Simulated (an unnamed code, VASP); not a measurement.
Two plane-wave programs on Eu

```xyz
1
Lattice="0.0000 2.7475 2.7475 2.7475 0.0000 2.7475 2.7475 2.7475 0.0000" Properties=species:S:1:pos:R:3 pbc="T T T"
Eu    0.0000    0.0000    0.0000
```

Alike in both runs: functional PBE; k mesh 12 × 12 × 12; occupations fermi-dirac, width 0.08 eV; collinear spin.

The unnamed code relaxed the structure, and its values are those at the end. VASP's run is a single point on that final structure, the one shown.

|  | VASP | unnamed code |
| --- | --- | --- |
| version | VASP 6.6.1 | unnamed code |
| potentials or method | VASP PAW PBE potentials, release 64 (Eu) | PAW with the unnamed code's default frozen-core files, scalar-relativistic |
| plane-wave cutoff (eV) | 520 | 420 |
| valence electrons in the cell | 17 | 17 |

The unnamed code gave:

```
pressure (GPa)                                                : 0.0
net moment per atom (μB)                                      : 7.50
size of the moment on the site where the two differ most (μB) : 7.17
```

Question: What did VASP give for the same quantities?

Answer: Pressure (GPa): -0.2; net moment per atom (μB): 7.49; size of the moment on the site where the two differ most (μB): 6.72.

Site moments also hang on the region over which each program counts them.

Neither program's run includes spin-orbit coupling.

Cost of the runs:

- unnamed code: 29 s of wall time on 1 thread of an Arm Neoverse V1, started by `dft run input.yaml --threads 1 --pin off --max-ram 3072MiB --backend cpu --events-out ev --progress --plain --runs-dir out`.

Each run was timed once on a host shared with other jobs, which can slow it. The unnamed code's time covers its whole relaxation, of 4 steps. The unnamed code was a development build.
